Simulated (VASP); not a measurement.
# Bi2Te (P42_12) in VASP: further runs

The runs below take Bi2Te through single point, with PBE.

All numbers are computed with VASP 6.6.1; they aren't measurements. Logs are shortened: lines on timing, memory, paths and dates and some standing lists are left out, and cuts for length are marked.

### Step 1. The cell of the first run

Symmetry: P42_12, No. 90, tetragonal system. Conventional cell: a = 6.483 Å, b = 6.483 Å, c = 5.407 Å, α = 90.00°, β = 90.00°, γ = 90.00°. Within 4.2 Å of Bi (site symmetry 2) lie 4 Te at 3.22 to 3.95 Å and 5 Bi at 3.30 to 3.71 Å. Within 4.2 Å of Te (site symmetry 4) lie 8 Bi at 3.22 to 3.95 Å.

The cell was generated, and may not be a known phase.

### Step 2. Single point, PBE

Input file INCAR:

```
SYSTEM = Bi2Te
ALGO = Fast
EDIFF = 1E-7
ENCUT = 520
GGA = PE
ISIF = 2
ISMEAR = 0
LASPH = .True.
LCHARG = .False.
LREAL = .False.
LWAVE = .False.
NBANDS = 45
NELM = 80
PREC = Accurate
SIGMA = 0.1
```

Input file KPOINTS:

```
k-points
0
Gamma
  4 4 4
  0 0 0
```

Input file POSCAR:

```
Bi2Te
1.0
    6.4828891247      0.0000000000      0.0000000000
    0.0000000000      6.4828891247      0.0000000000
    0.0000000000      0.0000000000      5.4069021907
Bi Te
4 2
Direct
    0.2022454769      0.2022454769      0.5000000000
    0.7977545231      0.7977545231      0.5000000000
    0.2977545231      0.7022454769      0.5000000000
    0.7022454769      0.2977545231      0.5000000000
    0.0000000000      0.5000000000      0.9107749073
    0.5000000000      0.0000000000      0.0892250927
```

Potentials or basis: VASP PAW PBE potentials, release 64 (Bi_d, Te).

Command:

```bash
cat potpaw_PBE.64/Bi_d/POTCAR potpaw_PBE.64/Te/POTCAR > POTCAR
mpirun -np 1 vasp_std > vasp.out
```

OUTCAR:

```text
SYSTEM = Bi2Te
   EDIFF = 1E-7
   ENCUT = 520
   GGA = PE
   ISIF = 2
   ISMEAR = 0
   LASPH = .True.
   LREAL = .False.
   NELM = 80
   PREC = Accurate

 ion  position               nearest neighbor table
   1  0.202  0.202  0.500-   5 3.22   6 3.22   3 3.30   4 3.30   3 3.30   4 3.30   2 3.71
   2  0.798  0.798  0.500-   5 3.22   6 3.22   3 3.30   4 3.30   4 3.30   3 3.30   1 3.71
   3  0.298  0.702  0.500-   5 3.22   6 3.22   1 3.30   2 3.30   1 3.30   2 3.30   4 3.71
   4  0.702  0.298  0.500-   5 3.22   6 3.22   1 3.30   2 3.30   2 3.30   1 3.30   3 3.71
   5  0.000  0.500  0.911-   1 3.22   2 3.22   3 3.22   4 3.22
   6  0.500  0.000  0.089-   1 3.22   2 3.22   3 3.22   4 3.22

  LATTYP: Found a simple tetragonal cell.
 ALAT       =     6.4828891247
 C/A-ratio  =     0.8340266333

  Lattice vectors:

 A1 = (   6.4828891247,   0.0000000000,   0.0000000000)
 A2 = (   0.0000000000,   6.4828891247,   0.0000000000)
 A3 = (   0.0000000000,   0.0000000000,   5.4069021907)

Analysis of symmetry for initial positions (statically):
=====================================================================
 Subroutine PRICEL returns:
 Original cell was already a primitive cell.

 Routine SETGRP: Setting up the symmetry group for a
 simple tetragonal supercell.

 Subroutine GETGRP returns: Found  8 space group operations
 (whereof  4 operations were pure point group operations)
 out of a pool of 16 trial point group operations.

The static configuration has the point symmetry D_2 .
 The point group associated with its full space group is D_4 .

Analysis of symmetry for dynamics (positions and initial velocities):
=====================================================================
 Subroutine PRICEL returns:
 Original cell was already a primitive cell.

 Routine SETGRP: Setting up the symmetry group for a
 simple tetragonal supercell.

 Subroutine GETGRP returns: Found  8 space group operations
 (whereof  4 operations were pure point group operations)
 out of a pool of 16 trial point group operations.

The dynamic configuration has the point symmetry D_2 .
 The point group associated with its full space group is D_4 .

 Subroutine INISYM returns: Found  8 space group operations
 (whereof  4 operations are pure point group operations),
 and found     1 'primitive' translations

----------------------------------------------------------------------------------------

                                     Primitive cell

  volume of cell :     227.2405

  direct lattice vectors                    reciprocal lattice vectors
     6.482889125  0.000000000  0.000000000     0.154252214  0.000000000  0.000000000
     0.000000000  6.482889125  0.000000000     0.000000000  0.154252214  0.000000000
     0.000000000  0.000000000  5.406902191     0.000000000  0.000000000  0.184948787

  length of vectors
     6.482889125  6.482889125  5.406902191     0.154252214  0.154252214  0.184948787

  position of ions in fractional coordinates (direct lattice)
     0.202245477  0.202245477  0.500000000
     0.797754523  0.797754523  0.500000000
     0.297754523  0.702245477  0.500000000
     0.702245477  0.297754523  0.500000000
     0.000000000  0.500000000  0.910774907
     0.500000000  0.000000000  0.089225093

  ion indices of the primitive-cell ions
   primitive index   ion index
                 1           1
                 2           2
                 3           3
                 4           4
                 5           5
                 6           6

----------------------------------------------------------------------------------------

 KPOINTS: k-points

Automatic generation of k-mesh.
 Grid dimensions read from file:
 generate k-points for:    4    4    4

 Generating k-lattice:

  Cartesian coordinates                     Fractional coordinates (reciprocal lattice)
     0.038563053  0.000000000  0.000000000     0.250000000  0.000000000  0.000000000
     0.000000000  0.038563053  0.000000000     0.000000000  0.250000000  0.000000000
     0.000000000  0.000000000  0.046237197     0.000000000  0.000000000  0.250000000

  Length of vectors
     0.038563053  0.038563053  0.046237197

  Shift w.r.t. Gamma in fractional coordinates (k-lattice)
     0.000000000  0.000000000  0.000000000

 Subroutine IBZKPT returns following result:
 ===========================================

 Found     18 irreducible k-points:

 Following reciprocal coordinates:
            Coordinates               Weight
  0.000000  0.000000  0.000000      1.000000
  0.250000  0.000000  0.000000      4.000000
  0.500000  0.000000  0.000000      2.000000
  0.250000  0.250000  0.000000      4.000000
  0.500000  0.250000  0.000000      4.000000
  0.500000  0.500000  0.000000      1.000000
[... 10 lines left out ...]
  0.500000  0.250000  0.500000      4.000000
  0.500000  0.500000  0.500000      1.000000
   k-points           NKPTS =     18   k-points in BZ     NKDIM =     18   number of bands    NBANDS=     45
   number of dos      NEDOS =    301   number of ions     NIONS =      6
   total plane-waves  NPLWV =  92160
   dimension x,y,z NGX =    48 NGY =   48 NGZ =   40
   dimension x,y,z NGXF=    96 NGYF=   96 NGZF=   80
   ions per type =               4   2
   NGX,Y,Z   is equivalent  to a cutoff of  12.31, 12.31, 12.30 a.u.
   NGXF,Y,Z  is equivalent  to a cutoff of  24.62, 24.62, 24.60 a.u.
 SYSTEM =  Bi2Te
   PREC   = accura    normal or accurate (medium, high low for compatibility)
   ISTART =      0    job   : 0-new  1-cont  2-samecut
   ICHARG =      2    charge: 1-file 2-atom 10-const
   ISPIN  =      1    spin polarized calculation?
   LNONCOLLINEAR =      F non collinear calculations
   LSORBIT =      F    spin-orbit coupling
   LASPH  =      T    aspherical Exc in radial PAW
   ENCUT  =  520.0 eV  38.22 Ry    6.18 a.u.  12.05 12.05 10.05*2*pi/ulx,y,z
   NELM   =     80;   NELMIN=  2; NELMDL= -5     # of ELM steps
   EDIFF  = 0.1E-06   stopping-criterion for ELM
   LREAL  =      F    real-space projection
   EDIFFG = 0.1E-05   stopping-criterion for IOM
   NSW    =      0    number of steps for IOM
   IBRION =     -1    ionic relax: 0-MD 1-quasi-New 2-CG
   NFREE  =      0    steps in history (QN), initial steepest desc. (CG)
   ISIF   =      2    stress and relaxation
   ISYM   =      2    0-nonsym 1-usesym 2-fastsym
   POTIM  = 0.5000    time-step for ionic-motion
   TEBEG  =    0.0;   TEEND  =   0.0 temperature during run
   PSTRESS=    0.0 pullay stress
   NELECT =      72.0000    total number of electrons
   NUPDOWN=      -1.0000    fix difference up-down
   EMIN   =  10.00;   EMAX   =-10.00  energy-range for DOS
   EFERMI =   0.00;   METHOD = LEGACY
   ISMEAR =     0;   SIGMA  =   0.10  broadening in eV -4-tet -1-fermi 0-gaus
   EFERMI_NEDOS =   21; number of points for ismear=-14 and -15
   IALGO  =     68    algorithm
   IMIX   =      4    mixing-type and parameters
     AMIX     =   0.40;   BMIX     =  1.00
     AMIX_MAG =   1.60;   BMIX_MAG =  1.00
  volume/ion in A,a.u.               =      37.87       255.58
  Fermi-wavevector in a.u.,A,eV,Ry     =   1.116067  2.109062 16.947505  1.245606
  Thomas-Fermi vector in A             =   2.252678
   LORBIT       =      0    0 simple, 1 ext, 2 COOP (PROOUT), +10 PAW based schemes
   GGA     = PE    functional components
   LHFCALC =     F    Hartree Fock is set to
   AEXX    =    0.0000 exact exchange contribution
   IVDW    =     0    specifies the selected vdW correction
   LEPSILON=     F    determine dielectric tensor
   LRPA    =     F    only Hartree local field effects (RPA)
 non-spin polarized calculation
 RMM-DIIS sequential band-by-band and
 Gauss-broadening in eV      SIGMA  =   0.10
  energy-cutoff  :      520.00
  volume of cell :      227.24
 maximum number of plane-waves:      6148
   NGX = 25   NGY = 25   NGZ = 21

 number of electron      72.0000001 magnetization

 Free energy of the ion-electron system (eV)
  ---------------------------------------------------
  ext. energy  EPLUGINS =         0.00000000
  ---------------------------------------------------
  free energy    TOTEN  =       -21.44952424 eV

  energy without entropy =      -21.44877413  energy(sigma->0) =      -21.44914919

 E-fermi :   5.3309     XC(G=0):  -8.9058

 val. band max:        5.1583477525   @ k =   0.5000   0.2500   0.5000
 cond. band min:       5.4682390128   @ k =   0.0000   0.0000   0.5000
 fundamental gap:      0.3098912603
 Fermi energy:         5.3309266441

 k-point     1 :       0.0000    0.0000    0.0000
  band No.  band energies     occupation
      1     -17.7843      2.00000
      2     -17.7473      2.00000
      3     -17.7473      2.00000
      4     -17.7440      2.00000
      5     -17.7135      2.00000
      6     -17.6853      2.00000
[... 37 lines left out ...]
     44       9.6528      0.00000
     45       9.9449      0.00000

 k-point     2 :       0.2500    0.0000    0.0000
  band No.  band energies     occupation
      1     -17.7750      2.00000
      2     -17.7513      2.00000
      3     -17.7468      2.00000
      4     -17.7224      2.00000
      5     -17.6930      2.00000
      6     -17.6918      2.00000
[... 37 lines left out ...]
     44       9.5017      0.00000
     45      10.0624      0.00000

 k-point     3 :       0.5000    0.0000    0.0000
  band No.  band energies     occupation
      1     -17.7616      2.00000
      2     -17.7616      2.00000
      3     -17.7166      2.00000
      4     -17.7166      2.00000
      5     -17.6889      2.00000
      6     -17.6889      2.00000
[... 37 lines left out ...]
     44       9.0839      0.00000
     45      10.5982      0.00000

 k-point     4 :       0.2500    0.2500    0.0000
  band No.  band energies     occupation
      1     -17.7616      2.00000
      2     -17.7583      2.00000
      3     -17.7181      2.00000
      4     -17.7179      2.00000
      5     -17.6843      2.00000
      6     -17.6812      2.00000
[... 613 lines left out ...]
     44       9.0231      0.00000
     45       9.3070      0.00000

 k-point    17 :       0.5000    0.2500    0.5000
  band No.  band energies     occupation
      1     -17.7505      2.00000
      2     -17.7505      2.00000
      3     -17.7006      2.00000
      4     -17.7006      2.00000
      5     -17.6845      2.00000
      6     -17.6845      2.00000
[... 37 lines left out ...]
     44       8.2574      0.00000
     45      10.3376      0.00000

 k-point    18 :       0.5000    0.5000    0.5000
  band No.  band energies     occupation
      1     -17.7316      2.00000
      2     -17.7316      2.00000
      3     -17.6996      2.00000
      4     -17.6996      2.00000
      5     -17.6690      2.00000
      6     -17.6690      2.00000
[... 37 lines left out ...]
     44       8.0333      0.00000
     45      11.3641      0.00000

------------------------ aborting loop because EDIFF is reached ----------------------------------------

  FORCE on cell =-STRESS in cart. coord.  units (eV):
  Direction    XX          YY          ZZ          XY          YZ          ZX
  --------------------------------------------------------------------------------------
  -------------------------------------------------------------------------------------
  Total       -0.1779356     -0.1779356      0.1356160     -0.0000000      0.0000000      0.0000000
  in kB       -1.2545490     -1.2545490      0.9561714     -0.0000000      0.0000000      0.0000000
  external PRESSURE =      -0.5176422 kB  Pullay stress =       0.0000000 kB

 VOLUME and BASIS-vectors are now :
 -----------------------------------------------------------------------------
  energy-cutoff  :      520.00
  volume of cell :      227.24
      direct lattice vectors                 reciprocal lattice vectors
     6.482889125  0.000000000  0.000000000     0.154252214  0.000000000  0.000000000
     0.000000000  6.482889125  0.000000000     0.000000000  0.154252214  0.000000000
     0.000000000  0.000000000  5.406902191     0.000000000  0.000000000  0.184948787

 POSITION                                       TOTAL-FORCE (eV/Angst)
 -----------------------------------------------------------------------------------
      1.31114      1.31114      2.70345         0.016326      0.016326     -0.000000
      5.17175      5.17175      2.70345        -0.016326     -0.016326     -0.000000
      1.93031      4.55258      2.70345        -0.016326      0.016326      0.000000
      4.55258      1.93031      2.70345         0.016326     -0.016326      0.000000
      0.00000      3.24144      4.92447        -0.000000      0.000000     -0.000406
      3.24144      0.00000      0.48243        -0.000000      0.000000      0.000406
 -----------------------------------------------------------------------------------
    total drift:                               -0.000000      0.000000     -0.000000

  FREE ENERGIE OF THE ION-ELECTRON SYSTEM (eV)
  ---------------------------------------------------
  free  energy   TOTEN  =       -21.4495242414 eV

  energy  without entropy=      -21.4487741348  energy(sigma->0) =      -21.44914919
```

Run time: 3.8 min. Hardware: 1 thread of Intel Xeon 8259CL, shared host; peak memory 0.38 GiB.

Results:

- Free energy: -21.4495 eV
- Pressure: -0.1 GPa
- Largest force: 0.023 eV/Å
- Band gap on the k mesh: zero (bands 36 and 37 overlap by 0.90 eV)

Forces in eV/Å, atoms in the order of the input:
```
Bi   0.016  0.016  0.000
Bi  -0.016 -0.016  0.000
Bi  -0.016  0.016  0.000
Bi   0.016 -0.016  0.000
Te   0.000  0.000  0.000
Te   0.000  0.000  0.000
```

Levels at points of the mesh, in eV from the Fermi level:
| k point | band 34 | band 35 | band 36 | band 37 | band 38 | band 39 |
| --- | --- | --- | --- | --- | --- | --- |
| (0.00, 0.00, 0.00) | -1.48 | -0.95 | -0.95 | 1.01 | 1.15 | 1.15 |
| (0.50, 0.00, 0.00) | -1.38 | -0.60 | -0.60 | 0.58 | 0.58 | 1.31 |
| (0.50, 0.50, 0.00) | -1.16 | -0.74 | -0.74 | -0.59 | -0.59 | 0.91 |
| (0.00, 0.00, 0.50) | -1.41 | -1.13 | -1.13 | 0.14 | 1.68 | 2.60 |
| (0.50, 0.00, 0.50) | -1.78 | 0.31 | 0.31 | 1.04 | 1.04 | 2.00 |
| (0.50, 0.50, 0.50) | -0.61 | -0.54 | -0.54 | -0.21 | -0.21 | 0.22 |

Caveat: spin-orbit coupling is left out, which moves the levels of the heavy elements.

### Step 3. Single point, PBE

This run uses another cell than the first one, of 40.46 Å³/atom.

Input file INCAR:

```
ALGO = Fast
EDIFF = 1E-6
ENCUT = 520
GGA = PE
ISIF = 2
ISMEAR = 0
LASPH = T
LCHARG = T
LELF = T
LREAL = F
LVHAR = T
LWAVE = F
NBANDS = 45
NELM = 60
PREC = Accurate
SIGMA = 0.1
```

Input file KPOINTS:

```
k-points
0
Gamma
  6 6 8
```

Input file POSCAR:

```
Bi2Te
1.0
    6.4782719701      0.0000000000      0.0000000000
    0.0000000000      6.4782719701      0.0000000000
    0.0000000000      0.0000000000      5.7842818011
Bi Te
4 2
Direct
    0.2300845143      0.2300845143      0.5000000000
    0.7699154857      0.7699154857      0.5000000000
    0.2699154857      0.7300845143      0.5000000000
    0.7300845143      0.2699154857      0.5000000000
    0.0000000000      0.5000000000      0.8880792964
    0.5000000000      0.0000000000      0.1119207036
```

Potentials or basis: VASP PAW PBE potentials, release 64 (Bi_d, Te).

Command:

```bash
cat potpaw_PBE.64/Bi_d/POTCAR potpaw_PBE.64/Te/POTCAR > POTCAR
mpirun -np 1 vasp_std > vasp.out
```

Run time: 10 min. Hardware: 1 thread of Intel Xeon 8259CL, shared host; peak memory 0.6 GiB.

It converged, with:

- Free energy: -21.3793 eV
- Pressure: 0.0 GPa
- Largest force: 0.004 eV/Å
- Band gap on the k mesh: zero (bands 36 and 37 overlap by 0.29 eV)

Forces in eV/Å, atoms in the order of the input:
```
Bi   0.000  0.000  0.000
Bi   0.000  0.000  0.000
Bi   0.000  0.000  0.000
Bi   0.000  0.000  0.000
Te   0.000  0.000  0.004
Te   0.000  0.000 -0.004
```

Levels at points of the mesh, in eV from the Fermi level:
```csv
k point,band 33,band 34,band 35,band 36,band 37,band 38,band 39,band 40
"(0.00, 0.00, 0.00)",-1.24,-1.24,-1.09,-1.09,1.45,1.56,1.56,2.47
"(0.50, 0.00, 0.00)",-1.14,-1.14,-0.69,-0.69,0.91,0.91,1.45,1.45
"(0.50, 0.50, 0.00)",-0.59,-0.59,-0.27,-0.27,-0.15,-0.15,0.30,0.30
"(0.00, 0.00, 0.50)",-1.50,-0.95,-0.77,-0.77,0.92,1.44,2.84,2.84
"(0.50, 0.00, 0.50)",-1.52,-1.52,0.14,0.14,1.04,1.04,2.23,2.23
"(0.50, 0.50, 0.50)",-0.33,-0.33,-0.20,-0.20,-0.10,-0.10,0.11,0.11
```

Caveat: spin-orbit coupling is left out, which moves the levels of the heavy elements.

The gap in the log of VASP goes by the Fermi energy; the results here count the filled bands.